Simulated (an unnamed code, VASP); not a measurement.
**Ir: VASP beside the unnamed code**

```
CELL_PARAMETERS angstrom
12.39951 0.00000 0.00000
0.00000 2.26282 0.00000
0.00000 0.00000 7.28766
ATOMIC_POSITIONS crystal
Ir 0.25000 0.00000 0.16399
Ir 0.75000 0.00000 0.83601
```

Alike in both runs: task single point; functional LDA; k mesh 3 × 13 × 4; occupations gaussian, width 0.05 eV; no spin polarisation.

|  | VASP | unnamed code |
| --- | --- | --- |
| version | VASP 6.6.1 | unnamed code |
| potentials or method | VASP PAW LDA potentials, release 64 (Ir), cutoff 520 eV | plane waves, PAW |
| valence electrons in the cell | 18 | 34 |

```tsv
	VASP	unnamed code	unnamed code less VASP
pressure (GPa)	-1.0	-1.1	-0.10
traceless stress, the component that is largest in VASP (GPa)	-1.94	-2.17	-0.230
```

LDA's correlation is that of Perdew and Zunger in VASP and of Perdew and Wang (1992) in the unnamed code. VASP's potentials hold 18 valence electrons a cell and the unnamed code's 34, so a difference there can come from the potentials and not from the codes.

Neither program's run includes spin-orbit coupling.
